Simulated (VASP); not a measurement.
# RuRhC4N4 (P-43m) in VASP: single point with PBE

Aim: the single point of RuRhC4N4 with PBE.

All numbers are computed with VASP 6.6.1; they aren't measurements. Logs are shortened: lines on timing, memory, paths and dates and some standing lists are left out, and cuts for length are marked.

### 1 The cell of the first run

Symmetry: P-43m, No. 215, cubic system. Conventional cell: a = 5.805 Å, b = 5.805 Å, c = 5.805 Å, α = 90.00°, β = 90.00°, γ = 90.00°. Ru (site symmetry -43m) has 4 N at 1.90 Å within 2.5 Å. Within 2.6 Å of Rh (site symmetry -43m) lie 4 C at 1.93 Å. Within 1.6 Å of C (site symmetry 3m) lie 1 N at 1.20 Å. Within 1.6 Å of N (site symmetry 3m) lie 1 C at 1.20 Å.

### 2 Single point, PBE

Contents of INCAR:

```
  PREC = Accurate
  ENCUT = 700
  EDIFF = 1E-6
  ISMEAR = 0
  SIGMA = 0.1
  LREAL = False
  LASPH = True
  NELM = 120
  ALGO = Normal
  ISIF = 2
  LWAVE = False
  LCHARG = True
  GGA = PE
  LELF = True
  LVHAR = True
  NBANDS = 46
  GGA_COMPAT = False
```

Contents of KPOINTS:

```
regular mesh
0
Gamma
  8 8 8
```

Contents of POSCAR:

```
RuRhC4N4
1.0
    5.8052475008      0.0000000000      0.0000000000
    0.0000000000      5.8052475008      0.0000000000
    0.0000000000      0.0000000000      5.8052475008
Ru Rh C N
1 1 4 4
Direct
    0.5000000000      0.5000000000      0.5000000000
    0.0000000000      0.0000000000      0.0000000000
    0.1918819607      0.1918819607      0.1918819607
    0.1918819607      0.8081180393      0.8081180393
    0.8081180393      0.1918819607      0.8081180393
    0.8081180393      0.8081180393      0.1918819607
    0.3111652796      0.3111652796      0.3111652796
    0.3111652796      0.6888347204      0.6888347204
    0.6888347204      0.3111652796      0.6888347204
    0.6888347204      0.6888347204      0.3111652796
```

Potentials or basis: VASP PAW PBE potentials, release 64 (Ru_sv, Rh_sv_GW, C, N).

Launch:

```console
> cat potpaw_PBE.64/Ru_sv/POTCAR potpaw_PBE.64/Rh_sv_GW/POTCAR potpaw_PBE.64/C/POTCAR potpaw_PBE.64/N/POTCAR > POTCAR
> mpirun -np 1 vasp_std > vasp.out
```

OUTCAR:

```text
PREC = Accurate
   ENCUT = 700
   EDIFF = 1E-6
   ISMEAR = 0
   LREAL = False
   LASPH = True
   NELM = 120
   ISIF = 2
   GGA = PE

 ion  position               nearest neighbor table
   1  0.500  0.500  0.500-   7 1.90   8 1.90   9 1.90  10 1.90
   2  0.000  0.000  0.000-   3 1.93   4 1.93   5 1.93   6 1.93
   3  0.192  0.192  0.192-   7 1.20   2 1.93
   4  0.192  0.808  0.808-   8 1.20   2 1.93
   5  0.808  0.192  0.808-   9 1.20   2 1.93
   6  0.808  0.808  0.192-  10 1.20   2 1.93
   7  0.311  0.311  0.311-   3 1.20   1 1.90
   8  0.311  0.689  0.689-   4 1.20   1 1.90
   9  0.689  0.311  0.689-   5 1.20   1 1.90
  10  0.689  0.689  0.311-   6 1.20   1 1.90

  LATTYP: Found a simple cubic cell.
 ALAT       =     5.8052475008

  Lattice vectors:

 A1 = (   5.8052475008,   0.0000000000,   0.0000000000)
 A2 = (   0.0000000000,   5.8052475008,   0.0000000000)
 A3 = (   0.0000000000,   0.0000000000,   5.8052475008)

Analysis of symmetry for initial positions (statically):
=====================================================================
 Subroutine PRICEL returns:
 Original cell was already a primitive cell.

 Routine SETGRP: Setting up the symmetry group for a
 simple cubic supercell.

 Subroutine GETGRP returns: Found 24 space group operations
 (whereof 24 operations were pure point group operations)
 out of a pool of 48 trial point group operations.

The static configuration has the point symmetry T_d .

Analysis of symmetry for dynamics (positions and initial velocities):
=====================================================================
 Subroutine PRICEL returns:
 Original cell was already a primitive cell.

 Routine SETGRP: Setting up the symmetry group for a
 simple cubic supercell.

 Subroutine GETGRP returns: Found 24 space group operations
 (whereof 24 operations were pure point group operations)
 out of a pool of 48 trial point group operations.

The dynamic configuration has the point symmetry T_d .

 Subroutine INISYM returns: Found 24 space group operations
 (whereof 24 operations are pure point group operations),
 and found     1 'primitive' translations

[... 110 lines left out ...]
   EDIFF  = 0.1E-05   stopping-criterion for ELM
   LREAL  =      F    real-space projection
   EDIFFG = 0.1E-04   stopping-criterion for IOM
   NSW    =      0    number of steps for IOM
   IBRION =     -1    ionic relax: 0-MD 1-quasi-New 2-CG
   NFREE  =      0    steps in history (QN), initial steepest desc. (CG)
   ISIF   =      2    stress and relaxation
   ISYM   =      2    0-nonsym 1-usesym 2-fastsym
   POTIM  = 0.5000    time-step for ionic-motion
   TEBEG  =    0.0;   TEEND  =   0.0 temperature during run
   PSTRESS=    0.0 pullay stress
   NELECT =      69.0000    total number of electrons
   NUPDOWN=      -1.0000    fix difference up-down
   EMIN   =  10.00;   EMAX   =-10.00  energy-range for DOS
   EFERMI =   0.00;   METHOD = LEGACY
   ISMEAR =     0;   SIGMA  =   0.10  broadening in eV -4-tet -1-fermi 0-gaus
   EFERMI_NEDOS =   21; number of points for ismear=-14 and -15
   IALGO  =     38    algorithm
   IMIX   =      4    mixing-type and parameters
     AMIX     =   0.40;   BMIX     =  1.00
     AMIX_MAG =   1.60;   BMIX_MAG =  1.00
  volume/ion in A,a.u.               =      19.56       132.03
  Fermi-wavevector in a.u.,A,eV,Ry     =   1.156655  2.185761 18.202561  1.337850
  Thomas-Fermi vector in A             =   2.293273
   LORBIT       =      0    0 simple, 1 ext, 2 COOP (PROOUT), +10 PAW based schemes
   GGA     = PE    functional components
   LHFCALC =     F    Hartree Fock is set to
   AEXX    =    0.0000 exact exchange contribution
   IVDW    =     0    specifies the selected vdW correction
   LEPSILON=     F    determine dielectric tensor
   LRPA    =     F    only Hartree local field effects (RPA)
 non-spin polarized calculation
 Gauss-broadening in eV      SIGMA  =   0.10
  energy-cutoff  :      700.00
  volume of cell :      195.64
 maximum number of plane-waves:      8261
   NGX = 25   NGY = 25   NGZ = 25

 number of electron      68.9999990 magnetization

 Free energy of the ion-electron system (eV)
  ---------------------------------------------------
  ext. energy  EPLUGINS =         0.00000000
  ---------------------------------------------------
  free energy    TOTEN  =       -78.86839423 eV

  energy without entropy =      -78.83761409  energy(sigma->0) =      -78.85300416

 E-fermi :   0.4610     XC(G=0):  -7.7213

 val. band max:        0.4428533999   @ k =   0.2500   0.2500   0.0000
 cond. band min:       0.4652824944   @ k =   0.2500   0.2500   0.1250
 fundamental gap:      0.0224290945
 Fermi energy:         0.4610181133

 k-point     1 :       0.0000    0.0000    0.0000
  band No.  band energies     occupation
      1     -78.8429      2.00000
      2     -73.5116      2.00000
      3     -46.7245      2.00000
      4     -46.7245      2.00000
      5     -46.7245      2.00000
      6     -43.5335      2.00000
[... 1165 lines left out ...]
     45       5.4393      0.00000
     46       5.5213      0.00000

 [... further k-points ...]

------------------------ aborting loop because EDIFF is reached ----------------------------------------

  FORCE on cell =-STRESS in cart. coord.  units (eV):
  Direction    XX          YY          ZZ          XY          YZ          ZX
  --------------------------------------------------------------------------------------
  -------------------------------------------------------------------------------------
  Total        0.0016421      0.0016421      0.0016421      0.0000000      0.0000000     -0.0000000
  in kB        0.0134477      0.0134477      0.0134477      0.0000000      0.0000000     -0.0000000
  external PRESSURE =       0.0134477 kB  Pullay stress =       0.0000000 kB

 VOLUME and BASIS-vectors are now :
 -----------------------------------------------------------------------------
  energy-cutoff  :      700.00
  volume of cell :      195.64
      direct lattice vectors                 reciprocal lattice vectors
     5.805247501  0.000000000  0.000000000     0.172257944  0.000000000  0.000000000
     0.000000000  5.805247501  0.000000000     0.000000000  0.172257944  0.000000000
     0.000000000  0.000000000  5.805247501     0.000000000  0.000000000  0.172257944

 POSITION                                       TOTAL-FORCE (eV/Angst)
 -----------------------------------------------------------------------------------
      2.90262      2.90262      2.90262        -0.000000      0.000000      0.000000
      0.00000      0.00000      0.00000        -0.000000      0.000000      0.000000
      1.11392      1.11392      1.11392        -0.134393     -0.134393     -0.134393
      1.11392      4.69133      4.69133        -0.134393      0.134393      0.134393
      4.69133      1.11392      4.69133         0.134393     -0.134393      0.134393
      4.69133      4.69133      1.11392         0.134393      0.134393     -0.134393
      1.80639      1.80639      1.80639         0.155863      0.155863      0.155863
      1.80639      3.99886      3.99886         0.155863     -0.155863     -0.155863
      3.99886      1.80639      3.99886        -0.155863      0.155863     -0.155863
      3.99886      3.99886      1.80639        -0.155863     -0.155863      0.155863
 -----------------------------------------------------------------------------------
    total drift:                               -0.000000     -0.000000      0.000000

  FREE ENERGIE OF THE ION-ELECTRON SYSTEM (eV)
  ---------------------------------------------------
  free  energy   TOTEN  =       -78.8683942319 eV

  energy  without entropy=      -78.8376140888  energy(sigma->0) =      -78.85300416
```

OSZICAR:

```text
N       E                     dE             d eps       ncg     rms          rms(c)
DAV:   1     0.771836853698E+03    0.77184E+03   -0.41670E+04  3524   0.175E+03
DAV:   2    -0.134670929304E+02   -0.78530E+03   -0.75011E+03  4082   0.539E+02
DAV:   3    -0.953957816169E+02   -0.81929E+02   -0.80286E+02  4808   0.171E+02
[... 10 lines left out ...]
DAV:  14    -0.788691098277E+02    0.78090E-02   -0.76616E-02  5298   0.119E+00    0.125E+00
DAV:  15    -0.788685845854E+02    0.52524E-03   -0.34326E-03  4810   0.369E-01    0.650E-01
DAV:  16    -0.788686276788E+02   -0.43093E-04   -0.55323E-04  4010   0.107E-01    0.418E-01
DAV:  17    -0.788684070408E+02    0.22064E-03   -0.84597E-04  5042   0.125E-01    0.974E-02
DAV:  18    -0.788683936060E+02    0.13435E-04   -0.90026E-05  4098   0.494E-02    0.140E-02
DAV:  19    -0.788683942319E+02   -0.62583E-06   -0.70616E-06  3826   0.155E-02
   1 F= -.78868394E+02 E0= -.78853004E+02  d E =-.307801E-01
```

Run time: 24 min. Hardware: 1 thread of AMD EPYC 7R43 (Zen 3), shared host; peak memory 0.64 GiB.

Results:

```
Free energy            : -78.8684 eV
Pressure               : 0.0 GPa
Largest force          : 0.270 eV/Å
Band gap on the k mesh : zero (an odd number of electrons rules out a gap without spin polarisation)
```

Forces in eV/Å, atoms in the order of the input:
```
Ru   0.000  0.000  0.000
Rh   0.000  0.000  0.000
C   -0.134 -0.134 -0.134
C   -0.134  0.134  0.134
C    0.134 -0.134  0.134
C    0.134  0.134 -0.134
N    0.156  0.156  0.156
N    0.156 -0.156 -0.156
N   -0.156  0.156 -0.156
N   -0.156 -0.156  0.156
```

Caveat: an odd number of electrons without spin polarisation forces a metal; a magnetic or distorted state may lie lower.

The gap in the log of VASP goes by the Fermi energy; the results here count the filled bands.